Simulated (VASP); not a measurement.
## TiC: single point with PBE+D3(BJ)

TiC:

```
Ti C
1.0
     0.00000    2.14536    2.14536
     2.14536    0.00000    2.14536
     2.14536    2.14536    0.00000
Ti C
1 1
Direct
  0.00000 0.00000 0.00000
  0.50000 0.50000 0.50000
```

```json
{
  "Program": "VASP 6.6.1",
  "Task": "single point",
  "Functional": "PBE",
  "Dispersion": "D3(BJ)",
  "Potentials or basis": "VASP PAW PBE potentials, release 64 (Ti_sv, C)",
  "Cutoff": "600 eV",
  "k mesh": "16 × 16 × 16",
  "Occupations": "gaussian, width 0.1 eV",
  "Spin": "no spin polarisation"
}
```

The pressure is 0.2 GPa, the band gap on the k mesh is zero (bands 8 and 9 overlap by 1.11 eV) and the dispersion energy per atom is -0.459 eV.

Levels at points of the mesh, in eV from the Fermi level:
```tsv
k point	band 4	band 5	band 6	band 7	band 8	band 9	band 10	band 11	band 12	band 13
(0.00, 0.00, 0.00)	-32.51	-12.52	0.71	0.71	0.71	1.72	1.72	1.72	1.78	1.78
(0.50, 0.00, 0.00)	-32.56	-8.91	-5.96	-2.98	-2.98	3.03	3.03	4.27	8.38	8.44
(0.50, 0.50, 0.00)	-32.70	-10.22	-3.44	-1.69	-0.01	-0.01	2.82	3.66	3.66	6.07
```

It took 29 s on 1 thread of Intel Xeon 8481C (shared host), peak memory 0.19 GiB.
